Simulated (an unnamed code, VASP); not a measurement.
**GaP in VASP and in the unnamed code**

```
Ga P
1.0
     0.04236    2.72838    2.72838
     2.72838    0.04236    2.72838
     2.72838    2.72838    0.04236
Ga P
1 1
Cartesian
  0.0055 0.0055 0.0055
  1.3692 1.3692 1.3692
```

Change from the starting cell: strained cell.

Alike in both runs: functional LDA; k mesh 9 × 9 × 9; occupations gaussian, width 0.02 eV; no spin polarisation.

The unnamed code relaxed the structure, and its values are those at the end. VASP's run is a single point on that final structure, the one shown.

|  | VASP | unnamed code |
| --- | --- | --- |
| version | VASP 6.6.1 | unnamed code |
| potentials or method | VASP PAW LDA potentials, release 64 (Ga_d, P), cutoff 500 eV | scalar-relativistic, plane waves, PAW |
| valence electrons in the cell | 18 | 18 |

```tsv
	VASP	unnamed code	unnamed code less VASP
gap on the k mesh at the Fermi level (eV)	1.31	1.31	0.000
least direct gap on the mesh (eV)	1.71	1.68	-0.027
pressure (GPa)	-1.0	-1.1	-0.08
```

LDA's correlation is that of Perdew and Zunger in VASP and of Perdew and Wang (1992) in the unnamed code. The unnamed code's warnings: stress scf threshold loose.

Cost of the runs:

|  | VASP | unnamed code |
| --- | --- | --- |
| wall time | not given | 4 s |
| run on | 1 core | 4 threads |
| processor | Intel Xeon 8259CL | Intel Xeon Platinum 8259CL (Skylake/Cascade Lake) |
| launch command | `mpirun -np 1 vasp_std > vasp.out` | `dft run input.yaml --threads 4 --pin off --max-ram 8192MiB --backend cpu --events-out ev --progress --plain --runs-dir out` |

Each run was timed once on a shared host, so it is rough. The unnamed code's time covers its whole relaxation, of 2 steps. The unnamed code was a development build. These times show the scale of the cost.
